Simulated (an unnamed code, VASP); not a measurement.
# InCu3O3: VASP beside the unnamed code

File INCAR:

```
SYSTEM = InCu3O3
ALGO = Normal
EDIFF = 1E-7
EDIFFG = -0.08
ENCUT = 600
GGA = PE
GGA_COMPAT = .FALSE.
IBRION = 2
ISIF = 3
ISMEAR = 0
ISPIN = 2
LASPH = .TRUE.
LCHARG = .FALSE.
LMAXMIX = 4
LORBIT = 11
LREAL = .FALSE.
LWAVE = .FALSE.
MAGMOM = 0 1 1 1 0 0 0
NELM = 200
NELMIN = 4
NSW = 36
PREC = Accurate
SIGMA = 0.15
```

KPOINTS

```
k-points
0
G
  3 3 2
  0 0 0
```

The input POSCAR:

```
InCu3O3
1.0
    4.1008453500      0.0000000000      0.0000000000
    0.0000000000      4.1008453500      0.0000000000
    0.0000000000      0.0000000000      5.9491199800
In Cu O
1 3 3
Direct
    0.0000000000      0.0000000000      0.0000000000
    0.5000000000      0.5000000000      0.8300571500
    0.5000000000      0.5000000000      0.1699428500
    0.5000000000      0.5000000000      0.5000000000
    0.0000000000      0.5000000000      0.5000000000
    0.5000000000      0.0000000000      0.5000000000
    0.0000000000      0.0000000000      0.5000000000
```

Input for the unnamed code:

```yaml
crystal:
  lattice:
    - [4.10084535, 0.0, 0.0]
    - [0.0, 4.10084535, 0.0]
    - [0.0, 0.0, 5.94911998]
  atoms:
    - { symbol: In, position: [0.0, 0.0, 0.0] }
    - { symbol: Cu, position: [0.5, 0.5, 0.83005715], spin: 1.0 }
    - { symbol: Cu, position: [0.5, 0.5, 0.16994285], spin: 1.0 }
    - { symbol: Cu, position: [0.5, 0.5, 0.5], spin: 1.0 }
    - { symbol: O, position: [0.0, 0.5, 0.5] }
    - { symbol: O, position: [0.5, 0.0, 0.5] }
    - { symbol: O, position: [0.0, 0.0, 0.5] }
basis:
  ecutwfc: 420
kpoints:
  mp_grid: { grid: [3, 3, 2] }
hamiltonian:
  xc: pbe
scf:
  occupations: { method: gaussian, width: 0.15 }
  lower_state_search: "off"
output:
  forces: true
  stress: true
  eigenvalues: true
  populations: true
magnetization:
  spin_polarized: true
relax:
  adjacent_minimum: "off"
  f_tol: 0.08
  max_steps: 16
  cell: { stress_tol: 0.8 }
```

Alike in both runs: task relaxation of cell and atoms; functional PBE; k mesh 3 × 3 × 2; occupations gaussian, width 0.15 eV; collinear spin.

```csv
,VASP,unnamed code
version,VASP 6.6.1,unnamed code
potentials or method,"VASP PAW PBE potentials, release 64 (In_d, Cu, O)","scalar-relativistic, plane waves, PAW"
plane-wave cutoff (eV),600,420
valence electrons in the cell,64,88
```

|  | VASP | unnamed code | unnamed code less VASP |
| --- | --- | --- | --- |
| gap on the k mesh at the Fermi level, each at its own relaxed structure (eV) | none | none | - |
| net moment per atom (μB) | 0.00 | 0.11 | +0.109 |
| size of the moment on the site where the two differ most (μB) | 0.00 | 0.47 | +0.471 |
| relaxed volume (Å³/atom) | 15.00 | 15.01 | +0.007 |
| relaxed length of the cell vector where the two differ most in proportion (Å) | 7.074 | 7.039 | -0.0345 |

The net moments are unlike, so the other rows may belong to different states. Site moments also hang on the region over which each program counts them. A gap of «none» marks a metal or a gap that the smearing closes. VASP's potentials hold 64 valence electrons a cell and the unnamed code's 88, so a difference there can come from the potentials and not from the codes.

The k mesh is coarse, so the values compare programs but aren't converged.

How long it took:

|  | VASP | unnamed code |
| --- | --- | --- |
| wall time | not given | 85 s |
| run on | 1 core | 1 thread |
| processor | virtual AMD Turin | Intel Xeon Platinum 8259CL (Skylake/Cascade Lake) |
| launch command | `mpirun -np 1 vasp_std > vasp.out` | `dft run input.yaml --threads 1 --pin off --max-ram 2560MiB --backend cpu --events-out ev --progress --plain --runs-dir out` |

Each time is that of a single run on a shared host, so it is rough. The unnamed code's time covers its whole relaxation, of 11 steps. The unnamed code was a development build. These times show the scale of the cost.
